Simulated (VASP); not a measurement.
Here is a VASP 6.6.1 calculation.

Contents of INCAR:

```
PREC = Accurate ; ENCUT = 600
EDIFF = 1E-6 ; ISMEAR = -1
SIGMA = 0.001 ; LREAL = F
LASPH = T ; NELM = 120
ALGO = Normal ; ISIF = 2
LWAVE = F ; LCHARG = F
GGA = PE ; NBANDS = 90
GGA_COMPAT = F
```

KPOINTS

```
regular mesh
0
Gamma
  4 4 4
```

The input POSCAR:

```
FeBiOs3
1.0
    3.0760880000      5.3279360000      0.0000000000
   -3.0760880000      5.3279360000      0.0000000000
    0.0000000000     -3.5519580000      5.0893740000
Bi Fe Os
2 2 6
Direct
    0.0000000000      0.0000000000      0.0000000000
    0.5000000000      0.5000000000      0.5000000000
    0.2212000000      0.2212000000      0.6636000000
    0.7212000000      0.7212000000      0.1636000000
    0.3973000000      0.5233000000      0.8629000000
    0.9423000000      0.3973000000      0.8629000000
    0.5233000000      0.9423000000      0.8629000000
    0.4423000000      0.0233000000      0.3629000000
    0.0233000000      0.8973000000      0.3629000000
    0.8973000000      0.4423000000      0.3629000000
```

Potentials or basis: VASP PAW PBE potentials, release 64 (Bi_d, Fe_sv, Os_sv_GW).

The run is started by

```bash
$ cat potpaw_PBE.64/Bi_d/POTCAR potpaw_PBE.64/Fe_sv/POTCAR potpaw_PBE.64/Os_sv_GW/POTCAR > POTCAR
$ mpirun -np 1 vasp_std > vasp.out
```

(1) Estimate the pressure.

(2) What does it give for the largest force?

(3) Predict the band gap on the k mesh.

## Answers

(1) 28.5 GPa.

(2) 5.790 eV/Å.

(3) zero (bands 79 and 80 overlap by 0.24 eV).

Caveat: the cell stands under pressure; spin-orbit coupling is left out, which moves the levels of the heavy elements; the run has no spin polarisation; forces of over 1 eV/Å act on the atoms, so gaps and moduli don't describe the material at rest.

Time and hardware: the PBE single point behind this (10 atoms in its input) took 7.8 min (wall time) on one MPI rank of Intel Xeon 6975P-C (Granite Rapids). The host was shared with other jobs, which can slow a run.
